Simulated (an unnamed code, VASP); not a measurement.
**CaGa15As16 in VASP and in the unnamed code**

```
Ca Ga As
1.0
    -5.74598   -5.74598    5.74598
     5.74598    5.74598    5.74598
    -5.74598    5.74598   -5.74598
Ca Ga As
1 15 16
Direct
  0.25000 0.50000 0.25000
  0.50608 0.50000 0.99898
  0.25000 0.75608 0.99898
  0.75000 0.50000 0.75000
  0.50102 0.75102 0.75709
  0.25000 0.00000 0.75000
  0.99898 0.50000 0.50608
  0.75709 0.75102 0.50102
  0.50102 0.00709 0.50102
  0.25000 0.24898 0.50608
  0.99898 0.75608 0.25000
  0.75000 0.00000 0.25000
  0.50608 0.24898 0.25000
  0.99392 0.99291 0.99392
  0.74291 0.24392 0.99392
  0.99392 0.24392 0.74291
  0.97260 0.22260 0.97260
  0.25000 0.24860 0.75424
  0.99860 0.50000 0.75424
  0.50140 0.25564 0.50140
  0.25000 0.50000 0.52740
  0.00564 0.75140 0.50140
  0.75424 0.24860 0.25000
  0.52740 0.50000 0.25000
  0.25000 0.77740 0.25000
  0.99860 0.00424 0.25000
  0.75424 0.50000 0.99860
  0.50140 0.75140 0.00564
  0.25000 0.00424 0.99860
  0.74576 0.74436 0.74576
  0.49436 0.99576 0.74576
  0.74576 0.99576 0.49436
```

Alike in both runs: functional PBE; k mesh 3 × 3 × 3; occupations gaussian, width 0.05 eV; no spin polarisation.

The unnamed code relaxed the structure, and its values are those at the end. VASP's run is a single point on that final structure, the one shown.

|  | VASP | unnamed code |
| --- | --- | --- |
| version | VASP 6.6.1 | unnamed code |
| potentials or method | VASP PAW PBE potentials, release 64 (Ca_sv, Ga_d, As) | scalar-relativistic, plane waves, PAW |
| plane-wave cutoff (eV) | 400 | 420 |
| valence electrons in the cell | 285 | 445 |

```tsv
	VASP	unnamed code	unnamed code less VASP
gap on the k mesh at the Fermi level (eV)	none	none	-
rms of the force components (eV/Å)	0.020	0.020	+0.0002
```

A gap of «none» marks a metal or a gap that the smearing closes. VASP's potentials hold 285 valence electrons a cell and the unnamed code's 445, so a difference there can come from the potentials and not from the codes.

Time and hardware:

- unnamed code: 69 s of wall time on 8 threads of an Arm Neoverse V1, started by `dft run input.yaml --threads 8 --pin off --max-ram 16384MiB --backend cpu --events-out ev --progress --plain --runs-dir out`.

Each run was timed once on a host shared with other jobs, which can slow it. The unnamed code's time covers its whole relaxation, of 4 steps. The unnamed code was a development build. These times show the scale of the cost.
